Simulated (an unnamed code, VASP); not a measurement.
**Na: VASP beside the unnamed code**

```xyz
4
Lattice="3.6688 0.0000 0.0000 -1.8344 3.1773 0.0000 0.0000 0.0000 11.9598" Properties=species:S:1:pos:R:3 pbc="T T T"
Na    0.0000    0.0000    0.0000
Na    0.0000    2.1182    2.9899
Na    0.0000    0.0000    5.9799
Na    1.8344    1.0591    8.9698
```

Change from the starting cell: equal strain along all axes, cell held, atoms relaxed: -2.0 %.

Alike in both runs: task single point; functional PBE; k mesh 18 × 18 × 6; occupations gaussian, width 0.1 eV; no spin polarisation.

```csv
,VASP,unnamed code
version,VASP 6.6.1,unnamed code
potentials or method,"VASP PAW PBE potentials, release 64 (Na_pv)","scalar-relativistic, plane waves, PAW"
plane-wave cutoff (eV),520,420
valence electrons in the cell,28,36
```

```tsv
	VASP	unnamed code	unnamed code less VASP
gap on the k mesh at the Fermi level (eV)	none	none	-
pressure (GPa)	0.5	0.5	0.00
```

A gap of «none» marks a metal or a gap that the smearing closes. VASP's potentials hold 28 valence electrons a cell and the unnamed code's 36, so a difference there can come from the potentials and not from the codes.

Time and hardware:

- unnamed code: 13 s of wall time on 1 thread of an Arm Neoverse V2, started by `dft run input.yaml --threads 1 --pin off --max-ram 2560MiB --backend cpu --events-out ev --progress --plain --runs-dir out`.

Each run was timed once on a shared host, so it is rough. A time includes anything else that the run computed. The unnamed code was a development build.
